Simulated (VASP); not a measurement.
Write the native input for VASP 6.6.1 that does the following.

| Item | Value |
| --- | --- |
| Task | single point |
| Functional | LDA |
| Potentials or basis | VASP PAW LDA potentials, release 64 (Au) |
| Cutoff | 520 eV |
| k mesh | 16 × 16 × 9 |
| Occupations | fermi-dirac, width 0.05 eV |
| Spin | non-collinear spin, zero start, spin-orbit coupling |
| Starting moments | [[0.0, 0.0, 0.0], [0.0, 0.0, 0.0]] μB |
| Dipole correction | no |
| Further INCAR settings | ALGO = Normal; EDIFF = 1e-06; NBANDS = 34 |

The structure of Au lies in POSCAR:

```
Au
1.0
    2.8372564341      0.0000000000      0.0000000000
   -1.4186282171      2.4571361490      0.0000000000
    0.0000000000      0.0000000000      4.7219293431
Au
2
Direct
    0.3333333333      0.6666666667      0.2500000000
    0.6666666667      0.3333333333      0.7500000000
```

This isn't the form of Au at room conditions, which is fcc.

The input as run:

INCAR

```
PREC     = Accurate       # precision mode
ENCUT    = 520            # plane-wave cutoff, eV
EDIFF    = 1E-6           # SCF threshold, eV
ISMEAR   = -1             # smearing method
SIGMA    = 0.05           # smearing width, eV
LREAL    = False          # projectors in reciprocal space
LASPH    = True           # aspherical terms in the spheres
NELM     = 150            # most SCF steps
ALGO     = Normal         # electronic algorithm
ISIF     = 2              # what is computed and relaxed
LWAVE    = False          # write WAVECAR
LCHARG   = True           # write CHGCAR
MAGMOM   = 0 0 0 0 0 0    # initial moments
LORBIT   = 11             # projections on sites
LSORBIT  = True           # spin-orbit coupling
GGA_COMPAT= False        
LORBMOM  = True         
LMAXMIX  = 4              # l up to which the mixer works
GGA      = CA             # functional
LVHAR    = True         
NBANDS   = 34             # bands
```

KPOINTS

```
Automatic mesh
0
Gamma
  16 16 9
```

Potentials or basis: VASP PAW LDA potentials, release 64 (Au).

The run is started by

```bash
$ cat potpaw_LDA.64/Au/POTCAR > POTCAR
$ mpirun -np 1 vasp_ncl > vasp.out
```

It gave:

```
Pressure                                              : 0.8 GPa
Net moment                                            : 0.00 μB per cell
Valence electrons inside the program's atomic spheres : Au 9.70
```

Wall time 4.1 min on 1 thread of Intel Xeon 8259CL, on a shared host, peak memory 0.36 GiB.
